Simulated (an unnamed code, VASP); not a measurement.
One calculation of SiBiS, two programs

```
Si Bi S
1.0
    -3.24161    0.00022   -0.00235
     0.01235   -0.01169   -7.10839
    -0.00115   -6.57153    0.00507
Si Bi S
2 2 2
Direct
  0.00011 0.92873 0.99992
  0.99997 0.92976 0.49981
  0.99911 0.54529 0.50023
  0.99944 0.54428 0.00023
  0.50073 0.02622 0.75014
  0.50064 0.02572 0.24967
```

Change from the starting cell: cell x2, atoms moved at random (sigma 0.1 Å) and cell strained at random (1.5 %), then relaxed without symmetry.

Alike in both runs: functional PBE; k mesh 6 × 4 × 4; occupations gaussian, width 0.2 eV; no spin polarisation.

The unnamed code relaxed the structure, and its values are those at the end. VASP's run is a single point on that final structure, the one shown.

|  | VASP | unnamed code |
| --- | --- | --- |
| version | VASP 6.6.1 | unnamed code |
| potentials or method | VASP PAW PBE potentials, release 64 (Si, Bi_d, S), cutoff 520 eV | scalar-relativistic, plane waves, PAW |
| valence electrons in the cell | 50 | 50 |

|  | VASP | unnamed code | unnamed code less VASP |
| --- | --- | --- | --- |
| gap on the k mesh at the Fermi level (eV) | none | none | - |
| pressure (GPa) | 0.0 | 0.1 | +0.08 |
| rms of the force components (eV/Å) | 0.006 | 0.007 | +0.0008 |

A gap of «none» marks a metal or a gap that the smearing closes. The functional is the same, so the differences come from potentials, cutoffs and numerics.

Neither program's run includes spin-orbit coupling.

Run times:

- unnamed code: 6.4 min of wall time on 1 thread of an Arm Neoverse V1, started by `dft run input.yaml --threads 1 --pin off --max-ram 2560MiB --backend cpu --events-out ev --progress --plain --runs-dir out`.

Each run was timed once on a host shared with other jobs, which can slow it. The unnamed code's time covers its whole relaxation, of 16 steps. The unnamed code was a development build. These times show the scale of the cost.
